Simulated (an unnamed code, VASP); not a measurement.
GaCuSe2: VASP beside the unnamed code

```
Ga Cu Se
1.0
    -2.83618    2.83618    5.63320
     2.83618   -2.83618    5.63320
     2.83618    2.83618   -5.63320
Ga Cu Se
2 2 4
Direct
  0.50000 0.50000 0.00000
  0.25000 0.75000 0.50000
  0.00000 0.00000 0.00000
  0.75000 0.25000 0.50000
  0.37500 0.36872 0.49372
  0.63128 0.12500 0.00628
  0.87500 0.88128 0.50628
  0.11872 0.62500 0.99372
```

Alike in both runs: functional PBE; k mesh 10 × 10 × 10; occupations fermi-dirac, width 0.15 eV; no spin polarisation.

The unnamed code relaxed the structure, and its values are those at the end. VASP's run is a single point on that final structure, the one shown.

|  | VASP | unnamed code |
| --- | --- | --- |
| version | VASP 6.6.1 | unnamed code |
| potentials or method | VASP PAW PBE potentials, release 64 (Ga_d, Cu, Se) | scalar-relativistic, plane waves, PAW |
| plane-wave cutoff (eV) | 520 | 420 |
| valence electrons in the cell | 72 | 128 |

|  | VASP | unnamed code | unnamed code less VASP |
| --- | --- | --- | --- |
| gap on the k mesh at the Fermi level (eV) | none | none | - |
| pressure (GPa) | 0.2 | 0.0 | -0.18 |
| rms of the force components (eV/Å) | 0.005 | 0.000 | -0.0051 |

A gap of «none» marks a metal or a gap that the smearing closes. VASP's potentials hold 72 valence electrons a cell and the unnamed code's 128, so a difference there can come from the potentials and not from the codes.

Time and hardware:

|  | VASP | unnamed code |
| --- | --- | --- |
| wall time | not given | 52 s |
| run on | 1 core | 8 threads |
| processor | Intel Xeon 8259CL | not recorded |
| launch command | `mpirun -np 1 vasp_std > vasp.out` | `dft run input.yaml --threads 8 --pin off --max-ram 22528MiB --backend cpu --events-out ev --progress --plain --runs-dir out` |

Each time is that of a single run on a host shared with other jobs, which can slow it. The unnamed code's time covers its whole relaxation, of 4 steps. The unnamed code was a development build.
